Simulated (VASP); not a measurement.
A run of VASP 6.6.1 is set up as follows.

INCAR

```
SYSTEM = H
PREC = Accurate
ENCUT = 400
EDIFF = 1E-6
ISMEAR = 0
SIGMA = 0.01
LREAL = .False.
LASPH = .True.
NELM = 120
ALGO = Normal
ISIF = 2
LWAVE = .False.
LCHARG = .True.
GGA = PS
LELF = .True.
LVHAR = .True.
NBANDS = 8
GGA_COMPAT = .False.
NELMDL = -8
```

The input KPOINTS:

```
Automatic mesh
0
Gamma
  1 1 1
  0 0 0
```

POSCAR

```
H
1.0
    8.0000000000      0.0000000000      0.0000000000
    0.0000000000      8.0000000000      0.0000000000
    0.0000000000      0.0000000000      8.0000000000
H
2
Direct
    0.5000000000      0.5000000000      0.4375000000
    0.5000000000      0.5000000000      0.5625000000
```

Potentials or basis: VASP PAW PBE potentials, release 64 (H).

Run with:

```bash
$ cat potpaw_PBE.64/H/POTCAR > POTCAR
$ mpirun -np 1 vasp_gam > vasp.out
```

(1) What does it give for the largest force?

(2) Estimate the gap between the frontier levels.

Results:

(1) 4.037 eV/Å.

(2) 8.65 eV.

Caveat: the PAW data sets were made with another functional, which shifts forces and pressure a little.

Cost: the PBEsol single point behind this (2 atoms in its input) needed 24 s (wall time) on one MPI rank of AMD EPYC 7R43 (Zen 3). The host was shared with other jobs.
